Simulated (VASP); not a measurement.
The system is Te.

```
Te
1.0
     5.86597    0.00000    0.00000
     0.00000    5.86597    0.00000
     0.00000    0.00000    3.94372
Te
4
Direct
  0.00000 0.00000 0.00000
  0.50000 0.50000 0.00000
  0.00000 0.50000 0.62500
  0.50000 0.00000 0.37500
```

- Program: VASP 6.6.1
- Task: relaxation of cell and atoms
- Functional: PBE
- Potentials or basis: VASP PAW PBE potentials, release 64 (Te)
- Cutoff: 500 eV
- k mesh: 4 × 4 × 4
- Occupations: gaussian, width 0.1 eV
- Spin: no spin polarisation

At the start: pressure -4.4 GPa; volume 33.93 Å³/atom.

**Question.** Where does the relaxation end?

**Answer.** Over 5 steps the energy falls by 61.1 meV/atom and the volume is 30.42 Å³/atom (-10.3 %); space group P4/nmm (No. 129, to 0.1 Å) before and after.

The path:
| step | energy change (eV) | largest force (eV/Å) | pressure (GPa) | volume (Å³) |
| --- | --- | --- | --- | --- |
| 1 | 0.0000 | 0.3612 | -4.38 | 135.70 |
| 2 | -0.2288 | 0.1441 | 1.51 | 118.27 |
| 3 | -0.2436 | 0.0318 | 0.07 | 121.31 |
| 4 | -0.2435 | 0.0222 | -0.05 | 121.59 |
| 5 | -0.2443 | 0.0176 | -0.08 | 121.70 |

Final structure:
```xyz
4
Lattice="5.6092 0.0000 0.0000 0.0000 5.6092 0.0000 0.0000 0.0000 3.8680" Properties=species:S:1:pos:R:3 pbc="T T T"
Te    0.0000    0.0000    0.0000
Te    2.8046    2.8046    3.8680
Te    5.6092    2.8046    2.4298
Te    2.8046    0.0000    1.4382
```

Caveat: the k points lie up to 0.41 Å⁻¹ apart in the final cell, too coarse for converged energies and pressures of a metal.

Run time: the PBE cell relaxation behind this (4 atoms in its input) needed 4.6 min of wall time on one MPI rank of Intel Xeon 8481C. The command was `mpirun -np 1 vasp_std > vasp.out`. The host was shared, so the time is rough.
